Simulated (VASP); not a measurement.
System: PtSO, a slab with vacuum.

```
Pt O S
1.0
     3.34291    0.00000    0.00000
    -1.67146    2.89505    0.00000
     0.00000    0.00000   29.10783
Pt O S
1 1 1
Direct
  0.00000 0.00000 0.31190
  0.33333 0.66667 0.34504
  0.66667 0.33333 0.27064
```

Base run:

* Program: VASP 6.6.1
* Functional: PBE
* Potentials or basis: VASP PAW PBE potentials, release 64 (Pt, O, S)
* Cutoff: 520 eV
* k mesh: 12 × 12 × 1
* Occupations: fermi-dirac, width 0.02 eV
* Spin: no spin polarisation

Its results: band gap on the k mesh 1.29 eV (least direct gap 1.63 eV); largest force 0.309 eV/Å.

Problem. The run is repeated on the same cell with these changes: functional from PBE to r2SCAN; occupations from fermi-dirac, width 0.02 eV to gaussian, width 0.01 eV. What comes out?

Solution. Band gap on the k mesh 1.50 eV (least direct gap 1.88 eV); largest force 0.063 eV/Å.

Caveats: spin-orbit coupling is left out, which moves the levels of the heavy elements; the PAW data sets were made with another functional, which shifts forces and pressure a little (at least some runs).

A k mesh can miss the band edges.

Wall times with 3 atoms in the input: PBE single point, 2.2 min; r2SCAN single point, 6 min. They ran on one MPI rank of Intel Xeon 6975P-C (Granite Rapids). Launch command: `mpirun -np 1 vasp_std > vasp.out`. This isn't a like-for-like benchmark. The hosts were shared with other jobs, which can slow a run.
